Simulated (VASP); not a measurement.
# TlSn in VASP: further runs

Runs on TlSn. Level: PBEsol. Tasks: single point.

Program: VASP 6.6.1. These are calculated values, not measurements. Logs are shortened: lines on timing, memory, paths and dates and some standing lists are left out, and cuts for length are marked.

## Step 1: The cell of the first run

The cell holds a slab with vacuum, 4 atoms: a = 3.615 Å, b = 4.375 Å, c = 15.422 Å, α = 90.00°, β = 90.00°, γ = 90.00°.

## Step 2: Single point, PBEsol

Contents of INCAR:

```
PREC = Accurate
ENCUT = 400
EDIFF = 1E-6
ISMEAR = -1
SIGMA = 0.1
LREAL = False
LASPH = True
NELM = 120
ALGO = Normal
ISIF = 2
LWAVE = False
LCHARG = False
LDIPOL = True
IDIPOL = 3
DIPOL = 0.5 0.5 0.500
GGA = PS
NBANDS = 35
GGA_COMPAT = False
NELMDL = -8
```

Contents of KPOINTS:

```
Automatic mesh
0
Gamma
  5 4 1
```

Contents of POSCAR:

```
TlSn
1.0
    3.6147300000      0.0000000000      0.0000000000
    0.0000000000      4.3750000000      0.0000000000
    0.0000000000      0.0000000000     15.4220950000
Tl Sn
2 2
Direct
    0.0000000000      0.0000000000      0.3242101673
    0.0000000000      0.0000000000      0.5585966109
    0.5000000000      0.5000000000      0.4414033891
    0.5000000000      0.5000000000      0.6757898327
```

Potentials or basis: VASP PAW PBE potentials, release 64 (Tl_d, Sn_d).

The run is started by

```sh
> cat potpaw_PBE.64/Tl_d/POTCAR potpaw_PBE.64/Sn_d/POTCAR > POTCAR
> mpirun -np 1 vasp_std > vasp.out
```

OUTCAR:

```text
PREC = Accurate
   ENCUT = 400
   EDIFF = 1E-6
   ISMEAR = -1
   LREAL = False
   LASPH = True
   NELM = 120
   ISIF = 2
   GGA = PS
   NELMDL = -8

 ion  position               nearest neighbor table
   1  0.000  0.000  0.324-   3 3.36   3 3.36   3 3.36   3 3.36   2 3.61
   2  0.000  0.000  0.559-   3 3.36   3 3.36   3 3.36   3 3.36   4 3.36   4 3.36   4 3.36   4 3.36
                             1 3.61
   3  0.500  0.500  0.441-   2 3.36   2 3.36   2 3.36   2 3.36   1 3.36   1 3.36   1 3.36   1 3.36
                             4 3.61
   4  0.500  0.500  0.676-   2 3.36   2 3.36   2 3.36   2 3.36   3 3.61

  LATTYP: Found a simple orthorhombic cell.
 ALAT       =     3.6147300000
 B/A-ratio  =     1.2103255292
 C/A-ratio  =     4.2664583524

  Lattice vectors:

 A1 = (   3.6147300000,   0.0000000000,   0.0000000000)
 A2 = (   0.0000000000,   4.3750000000,   0.0000000000)
 A3 = (   0.0000000000,   0.0000000000,  15.4220950000)

Analysis of symmetry for initial positions (statically):
=====================================================================
 Subroutine PRICEL returns:
 Original cell was already a primitive cell.

 Routine SETGRP: Setting up the symmetry group for a
 simple orthorhombic supercell.

 Subroutine GETGRP returns: Found  4 space group operations
 (whereof  4 operations were pure point group operations)
 out of a pool of  8 trial point group operations.

The static configuration has the point symmetry C_2v.

Analysis of symmetry for dynamics (positions and initial velocities):
=====================================================================
 Subroutine PRICEL returns:
 Original cell was already a primitive cell.

 Routine SETGRP: Setting up the symmetry group for a
 simple orthorhombic supercell.

 Subroutine GETGRP returns: Found  4 space group operations
 (whereof  4 operations were pure point group operations)
 out of a pool of  8 trial point group operations.

The dynamic configuration has the point symmetry C_2v.

 Subroutine INISYM returns: Found  4 space group operations
 (whereof  4 operations are pure point group operations),
 and found     1 'primitive' translations

----------------------------------------------------------------------------------------

                                     Primitive cell

  volume of cell :     243.8919

  direct lattice vectors                    reciprocal lattice vectors
     3.614730000  0.000000000  0.000000000     0.276645835  0.000000000  0.000000000
     0.000000000  4.375000000  0.000000000     0.000000000  0.228571429  0.000000000
     0.000000000  0.000000000 15.422095000     0.000000000  0.000000000  0.064842033

  length of vectors
     3.614730000  4.375000000 15.422095000     0.276645835  0.228571429  0.064842033

  position of ions in fractional coordinates (direct lattice)
     0.000000000  0.000000000  0.324210167
     0.000000000  0.000000000  0.558596611
     0.500000000  0.500000000  0.441403389
     0.500000000  0.500000000  0.675789833

  ion indices of the primitive-cell ions
   primitive index   ion index
                 1           1
                 2           2
                 3           3
                 4           4

----------------------------------------------------------------------------------------

 KPOINTS: Automatic mesh

Automatic generation of k-mesh.
 Grid dimensions read from file:
 generate k-points for:    5    4    1

 Generating k-lattice:

  Cartesian coordinates                     Fractional coordinates (reciprocal lattice)
     0.055329167  0.000000000  0.000000000     0.200000000  0.000000000  0.000000000
     0.000000000  0.057142857  0.000000000     0.000000000  0.250000000  0.000000000
     0.000000000  0.000000000  0.064842033     0.000000000  0.000000000  1.000000000

  Length of vectors
     0.055329167  0.057142857  0.064842033

  Shift w.r.t. Gamma in fractional coordinates (k-lattice)
     0.000000000  0.000000000  0.000000000

 Subroutine IBZKPT returns following result:
 ===========================================

 Found      9 irreducible k-points:

 Following reciprocal coordinates:
            Coordinates               Weight
  0.000000  0.000000  0.000000      1.000000
  0.200000  0.000000  0.000000      2.000000
  0.400000  0.000000  0.000000      2.000000
  0.000000  0.250000  0.000000      2.000000
  0.200000  0.250000  0.000000      4.000000
  0.400000  0.250000  0.000000      4.000000
  0.000000  0.500000  0.000000      1.000000
  0.200000  0.500000  0.000000      2.000000
  0.400000  0.500000  0.000000      2.000000
   k-points           NKPTS =      9   k-points in BZ     NKDIM =      9   number of bands    NBANDS=     35
   number of dos      NEDOS =    301   number of ions     NIONS =      4
   total plane-waves  NPLWV =  77760
   dimension x,y,z NGX =    24 NGY =   30 NGZ =  108
   dimension x,y,z NGXF=    48 NGYF=   60 NGZF=  216
   ions per type =               2   2
   NGX,Y,Z   is equivalent  to a cutoff of  11.04, 11.40, 11.64 a.u.
   NGXF,Y,Z  is equivalent  to a cutoff of  22.08, 22.80, 23.28 a.u.
 SYSTEM =  unknown system
   PREC   = accura    normal or accurate (medium, high low for compatibility)
   ISTART =      0    job   : 0-new  1-cont  2-samecut
   ICHARG =      2    charge: 1-file 2-atom 10-const
   ISPIN  =      1    spin polarized calculation?
   LNONCOLLINEAR =      F non collinear calculations
   LSORBIT =      F    spin-orbit coupling
   LASPH  =      T    aspherical Exc in radial PAW
   ENCUT  =  400.0 eV  29.40 Ry    5.42 a.u.   5.89  7.13 25.15*2*pi/ulx,y,z
   NELM   =    120;   NELMIN=  2; NELMDL= -8     # of ELM steps
   EDIFF  = 0.1E-05   stopping-criterion for ELM
   LREAL  =      F    real-space projection
   EDIFFG = 0.1E-04   stopping-criterion for IOM
   NSW    =      0    number of steps for IOM
   IBRION =     -1    ionic relax: 0-MD 1-quasi-New 2-CG
   NFREE  =      0    steps in history (QN), initial steepest desc. (CG)
   ISIF   =      2    stress and relaxation
   ISYM   =      2    0-nonsym 1-usesym 2-fastsym
   POTIM  = 0.5000    time-step for ionic-motion
   TEBEG  =    0.0;   TEEND  =   0.0 temperature during run
   PSTRESS=    0.0 pullay stress
   NELECT =      54.0000    total number of electrons
   NUPDOWN=      -1.0000    fix difference up-down
   EMIN   =  10.00;   EMAX   =-10.00  energy-range for DOS
   EFERMI =   0.00;   METHOD = LEGACY
   ISMEAR =    -1;   SIGMA  =   0.10  broadening in eV -4-tet -1-fermi 0-gaus
   EFERMI_NEDOS =   21; number of points for ismear=-14 and -15
   IALGO  =     38    algorithm
   IMIX   =      4    mixing-type and parameters
     AMIX     =   0.40;   BMIX     =  1.00
     AMIX_MAG =   1.60;   BMIX_MAG =  1.00
  volume/ion in A,a.u.               =      60.97       411.47
  Fermi-wavevector in a.u.,A,eV,Ry     =   0.990392  1.871569 13.345624  0.980876
  Thomas-Fermi vector in A             =   2.122059
   LORBIT       =      0    0 simple, 1 ext, 2 COOP (PROOUT), +10 PAW based schemes
   GGA     = PS    functional components
   LHFCALC =     F    Hartree Fock is set to
   AEXX    =    0.0000 exact exchange contribution
   IVDW    =     0    specifies the selected vdW correction
   LEPSILON=     F    determine dielectric tensor
   LRPA    =     F    only Hartree local field effects (RPA)
 non-spin polarized calculation
  energy-cutoff  :      400.00
  volume of cell :      243.89
 maximum number of plane-waves:      4443
 NGX is ok and might be reduce to    24
   NGX = 11   NGY = 15   NGZ = 51

 dipolmoment           0.000000      0.000000     -0.017471 electrons x Angstroem

 number of electron      53.9999998 magnetization

 dipolmoment           0.000000      0.000000      0.035173 electrons x Angstroem

 Free energy of the ion-electron system (eV)
  ---------------------------------------------------
  ext. energy  EPLUGINS =         0.00000000
  ---------------------------------------------------
  free energy    TOTEN  =       -12.53463623 eV

  energy without entropy =      -12.44424324  energy(sigma->0) =      -12.48943973

 E-fermi :   1.2909     XC(G=0):  -5.8409

 val. band max:        1.2558885562   @ k =   0.0000   0.0000   0.0000
 cond. band min:       1.3895569541   @ k =   0.2000   0.0000   0.0000
 fundamental gap:      0.1336683979
 Fermi energy:         1.2909153014

 k-point     1 :       0.0000    0.0000    0.0000
  band No.  band energies     occupation
      1     -20.2830      2.00000
      2     -20.2738      2.00000
      3     -20.2543      2.00000
      4     -20.2373      2.00000
      5     -20.2178      2.00000
      6     -19.9912      2.00000
[... 27 lines left out ...]
     34       5.2271      0.00000
     35       6.2386      0.00000

 k-point     2 :       0.2000    0.0000    0.0000
  band No.  band energies     occupation
      1     -20.2782      2.00000
      2     -20.2731      2.00000
      3     -20.2452      2.00000
      4     -20.2333      2.00000
      5     -20.2258      2.00000
      6     -19.9652      2.00000
[... 27 lines left out ...]
     34       5.2993      0.00000
     35       6.0497      0.00000

 k-point     3 :       0.4000    0.0000    0.0000
  band No.  band energies     occupation
      1     -20.2749      2.00000
      2     -20.2720      2.00000
      3     -20.2580      2.00000
      4     -20.2389      2.00000
      5     -20.1946      2.00000
      6     -19.9707      2.00000
[... 27 lines left out ...]
     34       5.1959      0.00000
     35       5.6074      0.00000
[... 153 lines left out ...]
 k-point     8 :       0.2000    0.5000    0.0000
  band No.  band energies     occupation
      1     -20.2761      2.00000
      2     -20.2688      2.00000
      3     -20.2479      2.00000
      4     -20.2325      2.00000
      5     -20.2256      2.00000
      6     -19.9629      2.00000
[... 27 lines left out ...]
     34       5.4554      0.00000
     35       6.9058      0.00000

 k-point     9 :       0.4000    0.5000    0.0000
  band No.  band energies     occupation
      1     -20.2745      2.00000
      2     -20.2664      2.00000
      3     -20.2613      2.00000
      4     -20.2384      2.00000
      5     -20.1930      2.00000
      6     -19.9713      2.00000
[... 27 lines left out ...]
     34       4.7973      0.00000
     35       5.7668      0.00000

------------------------ aborting loop because EDIFF is reached ----------------------------------------

 vacuum level on the upper side and lower side of the slab       (xc-potential included)        -0.285        -0.608

  FORCE on cell =-STRESS in cart. coord.  units (eV):
  Direction    XX          YY          ZZ          XY          YZ          ZX
  --------------------------------------------------------------------------------------
  -------------------------------------------------------------------------------------
  Total       -2.3610283     -1.8888568     -4.0082867      0.0000000      0.0000000      0.0000000
  in kB      -15.5100959    -12.4083007    -26.3312858      0.0000000      0.0000000      0.0000000
  external PRESSURE =     -18.0832275 kB  Pullay stress =       0.0000000 kB

 VOLUME and BASIS-vectors are now :
 -----------------------------------------------------------------------------
  energy-cutoff  :      400.00
  volume of cell :      243.89
      direct lattice vectors                 reciprocal lattice vectors
     3.614730000  0.000000000  0.000000000     0.276645835  0.000000000  0.000000000
     0.000000000  4.375000000  0.000000000     0.000000000  0.228571429  0.000000000
     0.000000000  0.000000000 15.422095000     0.000000000  0.000000000  0.064842033

 POSITION                                       TOTAL-FORCE (eV/Angst)
 -----------------------------------------------------------------------------------
      0.00000      0.00000      5.00000         0.000000      0.000000      0.306182
      0.00000      0.00000      8.61473         0.000000      0.000000     -0.120062
      1.80737      2.18750      6.80737         0.000000      0.000000      0.694456
      1.80737      2.18750     10.42209         0.000000      0.000000     -0.880577
 -----------------------------------------------------------------------------------
    total drift:                                0.000000      0.000000     -0.000190

  FREE ENERGIE OF THE ION-ELECTRON SYSTEM (eV)
  ---------------------------------------------------
  free  energy   TOTEN  =       -12.5346362286 eV

  energy  without entropy=      -12.4442432385  energy(sigma->0) =      -12.48943973

 vacuum level on the upper side and lower side of the slab         4.705         4.368
```

Wall time 80 s (1 thread of Intel Xeon (Emerald Rapids), shared host); peak memory 0.27 GiB.

What came out:

* Free energy: -12.5346 eV
* Largest force: 0.881 eV/Å
* Band gap on the k mesh: zero (bands 27 and 28 overlap by 1.55 eV)

Forces on the atoms (eV/Å):
```
Tl   0.000  0.000  0.306
Tl   0.000  0.000 -0.120
Sn   0.000  0.000  0.694
Sn   0.000  0.000 -0.881
```

Levels at points of the mesh, in eV from the Fermi level:
```csv
k point,band 22,band 23,band 24,band 25,band 26,band 27,band 28,band 29,band 30,band 31
"(0.00, 0.00, 0.00)",-8.29,-5.94,-3.73,-0.87,-0.04,0.64,0.76,1.55,2.29,3.60
"(0.00, 0.50, 0.00)",-7.47,-6.74,-6.21,-2.50,-2.30,0.26,0.50,3.17,3.51,3.85
```

Caveat: the PAW data sets were made with another functional, which shifts forces and pressure a little; spin-orbit coupling is left out, which moves the levels of the heavy elements.

## Step 3: Single point, PBEsol

This run uses another cell than the first one.

Contents of INCAR:

```
PREC = Accurate
ENCUT = 400
EDIFF = 1E-6
ISMEAR = -1
SIGMA = 0.1
LREAL = F
LASPH = T
NELM = 120
ALGO = Normal
ISIF = 2
LWAVE = F
LCHARG = T
LDIPOL = T
IDIPOL = 3
DIPOL = 0.5 0.5 0.500
GGA = PS
LELF = T
LVHAR = T
LVACPOTAV = T
NBANDS = 35
GGA_COMPAT = F
NELMDL = -8
```

KPOINTS is that of step 2.

Contents of POSCAR:

```
TlSn
1.0
    3.6147300000      0.0000000000      0.0000000000
    0.0000000000      4.3750000000      0.0000000000
    0.0000000000      0.0000000000     18.4220950000
Tl Sn
2 2
Direct
    0.0000000000      0.0000000000      0.3528371773
    0.0000000000      0.0000000000      0.5490542742
    0.5000000000      0.5000000000      0.4509457258
    0.5000000000      0.5000000000      0.6471628227
```

Potentials or basis: VASP PAW PBE potentials, release 64 (Tl_d, Sn_d).

The run is started by

```sh
> cat potpaw_PBE.64/Tl_d/POTCAR potpaw_PBE.64/Sn_d/POTCAR > POTCAR
> mpirun -np 1 vasp_std > vasp.out
```

Run time: 3.1 min. Hardware: 1 thread of Intel Xeon 8481C, shared host; peak memory 0.29 GiB.

Results (log left out):

- Free energy: -12.5354 eV
- Largest force: 0.881 eV/Å
- Band gap on the k mesh: zero (bands 27 and 28 overlap by 1.55 eV)

Forces in eV/Å, atoms in the order of the input:
```
Tl   0.000  0.000  0.306
Tl   0.000  0.000 -0.120
Sn   0.000  0.000  0.695
Sn   0.000  0.000 -0.881
```

Levels at points of the mesh, in eV from the Fermi level:
```csv
k point,band 23,band 24,band 25,band 26,band 27,band 28,band 29,band 30
"(0.00, 0.00, 0.00)",-5.94,-3.73,-0.87,-0.04,0.65,0.77,1.56,2.29
"(0.00, 0.50, 0.00)",-6.74,-6.21,-2.50,-2.30,0.26,0.50,3.19,3.55
```

Caveat: the PAW data sets were made with another functional, which shifts forces and pressure a little; spin-orbit coupling is left out, which moves the levels of the heavy elements.

(Part 1 of 2 ends here.)

The gap in the log of VASP goes by the Fermi energy; the results here count the filled bands.